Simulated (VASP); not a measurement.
# B16As15 (a cell with a defect) in VASP: notebook

The runs below take B16As15 (a cell with a defect) through single point, with PBE.

Program: VASP 6.6.1. These are calculated values, not measurements. Logs are shortened: lines on timing, memory, paths and dates and some standing lists are left out, and cuts for length are marked.

**1. The cell of the first run**

The cell holds a defect, 31 atoms: a = 8.330 Å, b = 8.330 Å, c = 8.330 Å, α = 109.47°, β = 109.47°, γ = 109.47°.

**2. Single point, PBE, collinear spin**

INCAR

```
SYSTEM = B16As15
PREC = Accurate ; ENCUT = 420
EDIFF = 1E-6 ; ISMEAR = -1
SIGMA = 0.01 ; LREAL = Auto
LASPH = .TRUE. ; NELM = 200
ALGO = Normal ; ISIF = 2
LWAVE = .FALSE. ; LCHARG = .FALSE.
ISPIN = 2 ; MAGMOM = 0 0 0 0.31 0.05 0.05 0 0 0.05 0 0.02 0 0 0.02 0.03 0 0 0 0 0 0 0 0 0 0 0 0 0 0 0 0
LORBIT = 11 ; NUPDOWN = 1.0
GGA = PE ; NBANDS = 86
GGA_COMPAT = .FALSE.
```

KPOINTS

```
Automatic mesh
0
G
  1 1 1
  0 0 0
```

POSCAR

```
B16As15
1.0
   -4.8093418000      4.8093418000     -4.8093418000
    4.8093418000      4.8093418000      4.8093418000
    4.8093418000     -4.8093418000     -4.8093418000
B As
16 15
Direct
    0.0002798397      0.0011205487      0.7531858506
   -0.0003829241      0.2496032028      0.4999099410
    0.0007156072      0.5031933352      0.2517061419
   -0.0022301790      0.7476479079     -0.0018183928
    0.2527044556      0.0025440131      0.4997828892
    0.2525856890      0.2495758477      0.2526850456
    0.2516120723      0.5030737930      0.0002239474
    0.2513996276      0.7501002751      0.7532154439
    0.4998449824      0.0023987106      0.2526033320
    0.4996387417      0.2492907710     -0.0007635414
    0.4688054089      0.5025065056      0.7529158172
    0.4997491388      0.7493361368      0.4999060465
    0.7531664637      0.0013823651      0.0002339786
    0.7527726506      0.2181595190      0.7526551483
    0.7523241415      0.5019098587      0.4659392669
    0.7533544564      0.7503167620      0.2517819401
   -0.0003200634     -0.0038821878     -0.0002504526
    0.0040986007      0.2551817808      0.7521946780
    0.0040993005      0.5018547634      0.5052486227
    0.0000377100      0.7498602292      0.2466921717
    0.2501845649     -0.0000151732      0.7487961489
    0.2530714213      0.2510109004      0.5012025858
    0.2504056531      0.4988227065      0.2500816669
    0.2462680711      0.7495832787     -0.0002155582
    0.5010950805      0.0027885755      0.5010305791
    0.5005732402      0.2503836754      0.2521513730
    0.5055272529      0.5019391334      0.0040607527
    0.5053688021      0.7537017902      0.7522134087
    0.7491761809      0.0002041171      0.2502556806
    0.7523360648      0.2554915726      0.0039660074
    0.7520144952      0.7536518093      0.5053602676
```

Potentials or basis: VASP PAW PBE potentials, release 64 (B, As).

The run is started by

```console
cat potpaw_PBE.64/B/POTCAR potpaw_PBE.64/As/POTCAR > POTCAR
mpirun -np 1 vasp_gam > vasp.out
```

OUTCAR:

```text
SYSTEM = B16As15
   PREC = Accurate
   ENCUT = 420
   EDIFF = 1E-6
   ISMEAR = -1
   LREAL = Auto
   LASPH = .TRUE.
   NELM = 200
   ISIF = 2
   ISPIN = 2
   LORBIT = 11
   NUPDOWN = 1.0
   GGA = PE

 ion  position               nearest neighbor table
   1  0.000  0.001  0.753-  31 2.06  17 2.07  21 2.10  18 2.11
   2  1.000  0.250  0.500-  18 2.07  19 2.07  29 2.08  22 2.10
   3  0.001  0.503  0.252-  30 2.07  20 2.07  23 2.10  19 2.11
   4  0.998  0.748  0.998-  20 2.06  17 2.06  24 2.06
   5  0.253  0.003  0.500-  22 2.06  25 2.06  21 2.09  20 2.11
   6  0.253  0.250  0.253-  22 2.06  26 2.07  23 2.09  17 2.11
   7  0.252  0.503  0.000-  18 2.06  24 2.07  23 2.10  27 2.11
   8  0.251  0.750  0.753-  19 2.06  24 2.07  21 2.10  28 2.11
   9  0.500  0.002  0.253-  25 2.06  26 2.06  29 2.09  24 2.11
  10  0.500  0.249  0.999-  30 2.08  27 2.08  21 2.08  26 2.10
  11  0.469  0.503  0.753-  27 2.01  28 2.01  22 2.02
  12  0.500  0.749  0.500-  28 2.07  31 2.07  23 2.08  25 2.10
  13  0.753  0.001  0.000-  28 2.06  17 2.07  29 2.10  30 2.11
  14  0.753  0.218  0.753-  30 2.01  18 2.01  25 2.02
  15  0.752  0.502  0.466-  19 2.01  31 2.01  26 2.01
  16  0.753  0.750  0.252-  27 2.07  20 2.07  29 2.10  31 2.11
  17  1.000  0.996  1.000-   4 2.06   1 2.07  13 2.07   6 2.11
  18  0.004  0.255  0.752-  14 2.01   7 2.06   2 2.07   1 2.11
  19  0.004  0.502  0.505-  15 2.01   8 2.06   2 2.07   3 2.11
  20  0.000  0.750  0.247-   4 2.06  16 2.07   3 2.07   5 2.11
  21  0.250  1.000  0.749-  10 2.08   5 2.09   1 2.10   8 2.10
[... 8 lines left out ...]
  30  0.752  0.255  0.004-  14 2.01   3 2.07  10 2.08  13 2.11
  31  0.752  0.754  0.505-  15 2.01   1 2.06  12 2.07  16 2.11

  LATTYP: Found a body centered cubic cell.
 ALAT       =     9.6186836000

  Lattice vectors:

 A1 = (  -4.8093418000,   4.8093418000,  -4.8093418000)
 A2 = (   4.8093418000,   4.8093418000,   4.8093418000)
 A3 = (   4.8093418000,  -4.8093418000,  -4.8093418000)

Analysis of symmetry for initial positions (statically):
=====================================================================
 Subroutine PRICEL returns:
 Original cell was already a primitive cell.

 Routine SETGRP: Setting up the symmetry group for a
 body centered cubic supercell.

 Subroutine GETGRP returns: Found  1 space group operations
 (whereof  1 operations were pure point group operations)
 out of a pool of 48 trial point group operations.

The static configuration has the point symmetry C_1 .

Analysis of symmetry for dynamics (positions and initial velocities):
=====================================================================
 Subroutine PRICEL returns:
 Original cell was already a primitive cell.

 Routine SETGRP: Setting up the symmetry group for a
 body centered cubic supercell.

 Subroutine GETGRP returns: Found  1 space group operations
 (whereof  1 operations were pure point group operations)
 out of a pool of 48 trial point group operations.

The dynamic configuration has the point symmetry C_1 .

Analysis of structural, dynamic, and magnetic symmetry:
=====================================================================
 Subroutine PRICEL returns:
 Original cell was already a primitive cell.

 Routine SETGRP: Setting up the symmetry group for a
 body centered cubic supercell.

 Subroutine GETGRP returns: Found  1 space group operations
 (whereof  1 operations were pure point group operations)
 out of a pool of 48 trial point group operations.

The overall configuration has the point symmetry C_1 .

 Subroutine INISYM returns: Found  1 space group operations
 (whereof  1 operations are pure point group operations),
 and found     1 'primitive' translations

----------------------------------------------------------------------------------------

                                     Primitive cell

  volume of cell :     444.9559

  direct lattice vectors                    reciprocal lattice vectors
    -4.809341800  4.809341800 -4.809341800     0.000000000  0.103964330 -0.103964330
[... 49 lines left out ...]
  ---------------------------------------------------
  free energy    TOTEN  =      -169.27687055 eV

  energy without entropy =     -169.27687054  energy(sigma->0) =     -169.27687055

 E-fermi :   5.1585     XC(G=0): -10.2667

 val. band max:        6.5300162843   @ k =   0.0000   0.0000   0.0000
 cond. band min:       6.8869925631   @ k =   0.0000   0.0000   0.0000
 fundamental gap:      0.3569762788
 Fermi energy:         6.7062841034

 spin component 1

 k-point     1 :       0.0000    0.0000    0.0000
  band No.  band energies     occupation
      1      -9.7299      1.00000
      2      -7.4801      1.00000
      3      -7.4769      1.00000
      4      -7.4384      1.00000
      5      -7.4273      1.00000
      6      -7.4018      1.00000
[... 65 lines left out ...]
     72       8.7125      0.00000
     73       8.7758      0.00000
 Fermi energy:         5.1585288021

 spin component 2

 k-point     1 :       0.0000    0.0000    0.0000
  band No.  band energies     occupation
      1      -9.7117      1.00000
      2      -7.4650      1.00000
      3      -7.4633      1.00000
      4      -7.4351      1.00000
      5      -7.4036      1.00000
      6      -7.3954      1.00000
[... 65 lines left out ...]
     72       8.7373      0.00000
     73       8.8063      0.00000
 [bands above 73 left out]

------------------------ aborting loop because EDIFF is reached ----------------------------------------

  FORCE on cell =-STRESS in cart. coord.  units (eV):
  Direction    XX          YY          ZZ          XY          YZ          ZX
  --------------------------------------------------------------------------------------
  -------------------------------------------------------------------------------------
  Total        2.3465019      2.0984700      2.3089701      1.2506710     -1.2744333     -1.6045159
  in kB        8.4491803      7.5560778      8.3140374      4.5033607     -4.5889229     -5.7774697
  external PRESSURE =       8.1064318 kB  Pullay stress =       0.0000000 kB

 VOLUME and BASIS-vectors are now :
 -----------------------------------------------------------------------------
  energy-cutoff  :      420.00
  volume of cell :      444.96
      direct lattice vectors                 reciprocal lattice vectors
    -4.809341800  4.809341800 -4.809341800     0.000000000  0.103964330 -0.103964330
     4.809341800  4.809341800  4.809341800     0.103964330  0.103964330  0.000000000
     4.809341800 -4.809341800 -4.809341800     0.103964330  0.000000000 -0.103964330

 POSITION                                       TOTAL-FORCE (eV/Angst)
 -----------------------------------------------------------------------------------
      3.62637     -3.61559     -3.61828         0.009464      0.019445     -0.000318
     -1.20284      3.60369     -6.01131        -0.011139      0.006864      0.000379
      3.62713      1.21293      1.20605         0.000616     -0.001886     -0.005823
      3.59767      3.59371     -6.00352        -0.019732     -0.015116      0.022921
      1.20052     -1.17605     -3.60673        -0.001980     -0.011458      0.000608
      1.20077      1.19982     -1.22972        -0.006322      0.005056      0.014732
[... 23 lines left out ...]
     -2.37042      4.82791     -2.40857         0.002379     -0.024045     -0.005489
      2.43832      4.81081     -2.42258         0.006131      0.009284      0.005288
 -----------------------------------------------------------------------------------
    total drift:                               -0.016078     -0.028354      0.018420

  FREE ENERGIE OF THE ION-ELECTRON SYSTEM (eV)
  ---------------------------------------------------
  free  energy   TOTEN  =      -169.2768705524 eV

  energy  without entropy=     -169.2768705440  energy(sigma->0) =     -169.27687055

 total charge

# of ion       s       p       d       tot
------------------------------------------
    1        0.645   1.165   0.000   1.810
    2        0.644   1.166   0.000   1.810
    3        0.645   1.165   0.000   1.810
    4        0.672   1.069   0.000   1.742
    5        0.641   1.182   0.000   1.823
    6        0.642   1.180   0.000   1.821
[... 23 lines left out ...]
   30        1.162   1.667   0.090   2.919
   31        1.161   1.668   0.090   2.920
--------------------------------------------------
tot         27.911  43.328   1.326  72.565

 magnetization (x)

# of ion       s       p       d       tot
------------------------------------------
    1       -0.000   0.002   0.000   0.002
    2       -0.000  -0.000   0.000  -0.000
    3        0.000   0.001   0.000   0.001
    4        0.062   0.225   0.000   0.288
    5        0.007   0.037   0.000   0.043
    6        0.007   0.035   0.000   0.042
[... 23 lines left out ...]
   30        0.001  -0.001   0.001   0.001
   31        0.001  -0.001   0.002   0.001
--------------------------------------------------
tot          0.108   0.358   0.046   0.512
```

Run time: 6.2 min. Hardware: 1 thread of Intel Xeon 8259CL, shared host; peak memory 0.53 GiB.

Results:

```
Free energy                                           : -169.2769 eV
Pressure                                              : 0.8 GPa
Largest force                                         : 0.034 eV/Å
Net moment                                            : 1.00 μB per cell
Site moments                                          : B +0.00, -0.00, +0.29, +0.04, +0.01, +0.02, +0.03 (each value once); As -0.00, +0.00, +0.01 (each value once) μB
Valence electrons inside the program's atomic spheres : B 1.81, 1.74, 1.82, 1.78 (each value once); As 2.91, 2.92, 2.90 (each value once)
```

Forces on the atoms (eV/Å):
```
B    0.009  0.019  0.000
B   -0.011  0.007  0.000
B    0.001 -0.002 -0.006
B   -0.020 -0.015  0.023
B   -0.002 -0.011  0.001
B   -0.006  0.005  0.015
B   -0.004  0.000 -0.018
B   -0.001  0.015 -0.006
B   -0.007 -0.002  0.003
B    0.006 -0.006  0.009
B   -0.017  0.006  0.000
B   -0.007  0.004  0.012
B    0.020  0.009  0.000
B    0.013  0.001  0.020
B    0.024 -0.023 -0.006
B    0.013 -0.003  0.002
As  -0.003 -0.009 -0.018
As  -0.013  0.012  0.002
As  -0.001 -0.004 -0.011
As   0.002  0.009 -0.004
As  -0.014  0.006  0.001
As  -0.011 -0.002 -0.001
As   0.006 -0.005 -0.010
As   0.003 -0.005  0.002
As  -0.003 -0.001 -0.002
As   0.000  0.002 -0.015
As   0.003 -0.002 -0.015
As   0.009  0.021  0.011
As   0.004 -0.011  0.009
As   0.002 -0.024 -0.005
As   0.006  0.009  0.005
```

Caveat: the k points lie up to 0.92 Å⁻¹ apart; the total moment is fixed, so each spin has its own Fermi level.

**3. Single point, PBE, collinear spin**

INCAR

```
PREC = Accurate
ENCUT = 420
EDIFF = 1E-6
ISMEAR = -1
SIGMA = 0.01
LREAL = Auto
LASPH = T
NELM = 200
ALGO = Normal
ISIF = 2
LWAVE = F
LCHARG = F
ISPIN = 2
MAGMOM = 0.02 0 0 0.02 0 0.02 0 0.05 0.05 0.05 0 0 0.31 0 0 0 0 0 0 0 0 0 0 0 0 0 0 0 0 0 0
LORBIT = 11
NUPDOWN = 1.0
GGA = PE
NBANDS = 86
GGA_COMPAT = F
```

KPOINTS

```
regular mesh
0
Gamma
  1 1 1
```

POSCAR

```
B16As15
1.0
   -4.8093418000      4.8093418000     -4.8093418000
    4.8093418000      4.8093418000      4.8093418000
    4.8093418000     -4.8093418000     -4.8093418000
B As
16 15
Direct
   -0.0020605064     -0.0014479287      0.7145453142
   -0.0027634233      0.2456158318      0.4985837176
   -0.0026904427      0.4968841304      0.2475178163
   -0.0021487234      0.7126570051      0.0002030298
    0.2508480722     -0.0014872389      0.5000481166
    0.2838843597      0.2844471458      0.2861608049
    0.2509280765      0.4983021511      0.0003872397
    0.2508890906      0.7514899784      0.7532653011
    0.4978661303     -0.0014742269      0.2474779553
    0.4979738018      0.2456205647      0.0003386589
    0.4989170182      0.5002020576      0.7491549047
    0.4990234037      0.7473224017      0.5020719308
    0.7529717603     -0.0014723579      0.0003062937
    0.7501705727      0.2496696906      0.7532047234
    0.7512162050      0.4987952771      0.5006370506
    0.7501289276      0.7514594383      0.2515210168
   -0.2536042557     -0.5002744932     -0.2516388191
   -0.0015723654      0.2505238111      0.7535738407
    0.0017171680      0.4998730677      0.5016657916
   -0.0016663994      0.7517587278      0.2521917049
    0.2496637836     -0.0014514690      0.7521151828
    0.2451261285      0.2452715332      0.4989260467
    0.2452073330      0.4972486994      0.2471496018
    0.2495786307      0.7502596381      0.0003055893
    0.5003317294     -0.0015067241      0.4991009177
    0.4979569308      0.2468392116      0.2486344911
    0.5003527711      0.4972165976      0.0003145886
    0.5042807974      0.7520900789      0.7539175382
    0.7507019344     -0.0014631214      0.2466976348
    0.7507946013      0.2450200317      0.0003634921
    0.7464665054      0.7465567752      0.5016130835
```

Potentials or basis: VASP PAW PBE potentials, release 64 (B, As).

The run is started by

```console
cat potpaw_PBE.64/B/POTCAR potpaw_PBE.64/As/POTCAR > POTCAR
mpirun -np 1 vasp_gam > vasp.out
```

It took 5.8 min on 1 thread of Intel Xeon 8259CL, shared host; peak memory 0.53 GiB.

It converged, with:

```
Free energy                                           : -169.2767 eV
Pressure                                              : 0.8 GPa
Largest force                                         : 0.035 eV/Å
Net moment                                            : 1.00 μB per cell
Site moments                                          : B +0.02, +0.00, -0.00, +0.04, +0.29 (each value once); As +0.00, +0.01, -0.00 (each value once) μB
Valence electrons inside the program's atomic spheres : B 1.78, 1.81, 1.82, 1.74 (each value once); As 2.92, 2.91, 2.90 (each value once)
```

Forces in eV/Å, atoms in the order of the input:
```
B    0.017 -0.019 -0.023
B    0.009  0.002 -0.001
B    0.007  0.001  0.003
B    0.023  0.019  0.013
B   -0.001  0.001 -0.004
B   -0.019 -0.024  0.015
B   -0.003  0.004  0.002
B   -0.009  0.000 -0.003
B   -0.007  0.006 -0.008
B   -0.003  0.008 -0.004
B   -0.004 -0.009  0.002
B    0.001 -0.004  0.013
B   -0.015  0.015 -0.015
B    0.004 -0.001  0.010
B   -0.005  0.001  0.000
B   -0.005 -0.011 -0.001
As  -0.003  0.001  0.015
As   0.005  0.005  0.000
As  -0.007 -0.004 -0.009
As   0.009  0.000 -0.009
As  -0.002  0.007  0.003
As   0.009 -0.009 -0.009
As   0.005  0.009  0.014
As   0.015  0.003 -0.001
As  -0.015  0.003 -0.006
As  -0.012  0.004 -0.005
As   0.006  0.006  0.000
As  -0.009 -0.004  0.000
As   0.005 -0.014 -0.004
As   0.005  0.003  0.006
As  -0.001 -0.001  0.005
```

Stress tensor (GPa, compression positive):
```
 0.83 -0.48  0.49
-0.48  0.84 -0.49
 0.49 -0.49  0.84
```

Caveat: the k points lie up to 0.92 Å⁻¹ apart; the total moment is fixed, so each spin has its own Fermi level.

**4. Single point, PBE, collinear spin**

INCAR

```
SYSTEM = B16As15
PREC     = Accurate       ! precision mode
ENCUT    = 420            ! plane-wave cutoff, eV
EDIFF    = 1E-6           ! SCF threshold, eV
ISMEAR   = -1             ! smearing method
SIGMA    = 0.01           ! smearing width, eV
LREAL    = Auto         
LASPH    = .True.         ! aspherical terms in the spheres
NELM     = 200            ! most SCF steps
ALGO     = Normal         ! electronic algorithm
ISIF     = 2              ! what is computed and relaxed
LWAVE    = .False.        ! write WAVECAR
LCHARG   = .False.        ! write CHGCAR
ISPIN    = 2              ! spin polarisation
MAGMOM   = 0.07 0 0 0.01 0.01 0.18 0.02 0.01 0.01 0 0.07 0.02 0 0.01 -0.01 0 0.02 0 0 0 0 0 0 0 0.01 0 0.01 0 0 0 0 ! initial moments
LORBIT   = 11             ! projections on sites
NUPDOWN  = 1.0            ! fixed moment
GGA      = PE             ! functional
NBANDS   = 86             ! bands
GGA_COMPAT= .False.
```

KPOINTS

```
Automatic mesh
0
Gamma
  1 1 1
  0 0 0
```

POSCAR

```
B16As15
1.0
   -4.8093418000      4.8093418000     -4.8093418000
    4.8093418000      4.8093418000      4.8093418000
    4.8093418000     -4.8093418000     -4.8093418000
B As
16 15
Direct
    0.0002798720      0.0011205276      0.7531858102
   -0.0003829006      0.2496031785      0.4999098837
    0.0007156905      0.5031933892      0.2517061690
   -0.0022301389      0.7476479422     -0.0018183361
    0.2527044345      0.0025440072      0.4997829433
    0.2525857073      0.2495758359      0.2526849932
    0.2516120813      0.5030737262      0.0002239392
    0.2513996822      0.7501002528      0.7532154400
    0.4998450100      0.0023987690      0.2526033812
    0.4996387447      0.2492907657     -0.0007635140
    0.4688053155      0.5025064968      0.7529158148
    0.4997491549      0.7493361150      0.4999060370
    0.7531664728      0.0013824137      0.0002340237
    0.7527726559      0.2181595827      0.7526551762
    0.7523241538      0.5019098455      0.4659392269
    0.7533544403      0.7503167065      0.2517819590
   -0.0003201062     -0.0038822360     -0.0002504501
    0.0040985858      0.2551818006      0.7521946142
    0.0040993135      0.5018547444      0.5052485560
    0.0000377391      0.7498603031      0.2466921773
    0.2501845471     -0.0000151788      0.7487962282
    0.2530714286      0.2510109595      0.5012025762
    0.2504056792      0.4988227287      0.2500817264
    0.2462680028      0.7495832382     -0.0002156220
    0.5010950771      0.0027885313      0.5010306192
    0.5005731761      0.2503836388      0.2521513443
    0.5055272844      0.5019391635      0.0040607428
    0.5053687388      0.7537017851      0.7522134318
    0.7491762178      0.0002040820      0.2502556587
    0.7523361097      0.2554916143      0.0039660313
    0.7520145480      0.7536518823      0.5053603177
```

The run is started by

```console
cat potpaw_PBE.64/B/POTCAR potpaw_PBE.64/As/POTCAR > POTCAR
mpirun -np 1 vasp_gam > vasp.out
```

Wall time 6 min (1 thread of Intel Xeon 8259CL, shared host); peak memory 0.53 GiB.

The run converged. Its results:

```yaml
Free_energy: -169.2769 eV
Pressure: 0.8 GPa
Largest_force: 0.034 eV/Å
Net_moment: 1.00 μB per cell
Site_moments: B +0.00, -0.00, +0.29, +0.04, +0.01, +0.02, +0.03 (each value once); As -0.00, +0.00, +0.01 (each value once) μB
Valence_electrons_inside_the_program's_atomic_spheres: B 1.81, 1.74, 1.82, 1.78 (each value once); As 2.91, 2.92, 2.90 (each value once)
```

Forces in eV/Å, atoms in the order of the input:
```
B    0.009  0.019  0.000
B   -0.011  0.007  0.000
B    0.001 -0.002 -0.006
B   -0.020 -0.015  0.023
B   -0.002 -0.011  0.001
B   -0.006  0.005  0.015
B   -0.004  0.000 -0.018
B   -0.001  0.015 -0.006
B   -0.007 -0.002  0.003
B    0.006 -0.006  0.009
B   -0.017  0.006  0.000
B   -0.007  0.004  0.012
B    0.020  0.009  0.000
B    0.013  0.001  0.020
B    0.024 -0.023 -0.006
B    0.013 -0.003  0.002
As  -0.003 -0.009 -0.018
As  -0.013  0.012  0.002
As  -0.001 -0.004 -0.011
As   0.002  0.009 -0.004
As  -0.014  0.006  0.001
As  -0.011 -0.002 -0.001
As   0.006 -0.005 -0.010
As   0.003 -0.005  0.002
As  -0.003 -0.001 -0.002
As   0.000  0.002 -0.015
As   0.003 -0.002 -0.015
As   0.009  0.021  0.011
As   0.004 -0.011  0.009
As   0.002 -0.024 -0.005
As   0.006  0.009  0.005
```

Stress tensor (GPa, compression positive):
```
 0.84  0.45 -0.58
 0.45  0.76 -0.46
-0.58 -0.46  0.83
```

Caveat: the k points lie up to 0.92 Å⁻¹ apart; the total moment is fixed, so each spin has its own Fermi level.
